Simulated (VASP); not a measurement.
Wanted: the native input for a VASP 6.6.1 run.

| Quantity | Value |
| --- | --- |
| Task | relaxation of the atoms |
| Functional | PBE |
| Potentials or basis | VASP PAW PBE potentials, release 64 (Ti_sv, C) |
| Cutoff | 520 eV |
| k mesh | 8 × 8 × 8 |
| Occupations | gaussian, width 0.1 eV |
| Spin | no spin polarisation |
| Dipole correction | no |
| Further INCAR settings | LREAL = Auto; ALGO = Normal; EDIFF = 1e-06; IBRION = 2; EDIFFG = -0.025; NSW = 65 |

The structure of Ti8C9 (a cell with a defect) lies in POSCAR:

```
Ti8C9
1.0
    0.0000000000      4.3327798705     -4.3327798705
    4.3327798705      4.3327798705      0.0000000000
    4.3327798705      0.0000000000     -4.3327798705
Ti C
8 9
Direct
    0.0000000000      0.0000000000      0.5000000000
    0.0000000000      0.5000000000      0.5000000000
    0.5000000000      0.0000000000      0.5000000000
    0.5000000000      0.5000000000      0.5000000000
    0.0000000000      0.0000000000      1.0000000000
    0.0000000000      0.5000000000      1.0000000000
    0.5000000000      0.0000000000      1.0000000000
    0.5000000000      0.5000000000      1.0000000000
    0.2500000000      0.7500000000      0.2500000000
    0.2500000000      0.2500000000      0.2500000000
    0.7500000000      0.7500000000      0.2500000000
    0.7500000000      0.2500000000      0.2500000000
    0.2500000000      0.7500000000      0.7500000000
    0.2500000000      0.2500000000      0.7500000000
    0.7500000000      0.7500000000      0.7500000000
    0.7500000000      0.2500000000      0.7500000000
    0.8750000000      0.3750000000      0.8750000000
```

This cell differs from its parent crystal: with an interstitial atom.

These files were run (other wordings do the same):

INCAR

```
SYSTEM = Ti8C9
PREC = Accurate
ENCUT = 520
EDIFF = 1E-6
ISMEAR = 0
SIGMA = 0.1
LREAL = Auto
LASPH = .True.
NELM = 80
ALGO = Normal
ISIF = 2
LWAVE = .False.
LCHARG = .False.
GGA = PE
IBRION = 2
NSW = 65
EDIFFG = -0.025
KPAR = 2
```

KPOINTS

```
Automatic mesh
0
Gamma
  8 8 8
  0 0 0
```

Potentials or basis: VASP PAW PBE potentials, release 64 (Ti_sv, C).

Launch:

```bash
$ cat potpaw_PBE.64/Ti_sv/POTCAR potpaw_PBE.64/C/POTCAR > POTCAR
$ mpirun -np 2 vasp_std > vasp.out
```

It gave:

```
Energy gained by relaxing    : 95.7 meV/atom
Ionic steps                  : 11
Pressure after relaxing      : 9.5 GPa
Largest force after relaxing : 0.005 eV/Å
Band gap on the k mesh       : zero (bands 66 and 67 overlap by 0.66 eV)
```

Caveat: the cell differs from its parent crystal (with an interstitial atom).

Run time: 25 min on 2 MPI ranks on Intel(R) Xeon(R) 6975P-C (Granite Rapids) (shared host), peak memory 0.47 GiB a rank.
